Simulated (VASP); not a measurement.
A run of VASP 6.6.1:

The input INCAR:

```
ALGO = Normal
DIPOL = 0.5 0.5 0.334
EDIFF = 1E-6
ENCUT = 520
GGA = RE
GGA_COMPAT = F
IDIPOL = 3
ISIF = 2
ISMEAR = 0
IVDW = 12
LASPH = T
LCHARG = F
LDIPOL = T
LREAL = F
LWAVE = F
NBANDS = 16
NELM = 120
NELMDL = -8
PREC = Accurate
SIGMA = 0.04
```

File KPOINTS:

```
k-points
0
Gamma
  12 12 1
```

POSCAR

```
GaN
1.0
    3.2391849012      0.0000000000      0.0000000000
   -1.6195924506      2.8052164120      0.0000000000
    0.0000000000      0.0000000000     22.7800000000
Ga N
1 1
Direct
    0.3333333333      0.6666666667      0.3335309488
    0.6666666667      0.3333333333      0.3335243544
```

Potentials or basis: VASP PAW PBE potentials, release 64 (Ga_d, N).

Run with:

```bash
$ cat potpaw_PBE.64/Ga_d/POTCAR potpaw_PBE.64/N/POTCAR > POTCAR
$ mpirun -np 1 vasp_std > vasp.out
```

Hardware: 1 thread of Intel(R) Xeon(R) Processor (Emerald Rapids), with other jobs on the host.

Task: How long does it take, and how much memory?

Result: It took 96 s on 1 thread of Intel(R) Xeon(R) Processor (Emerald Rapids) (shared host), peak memory 0.32 GiB. Counts: scf iterations 27, k points 19.
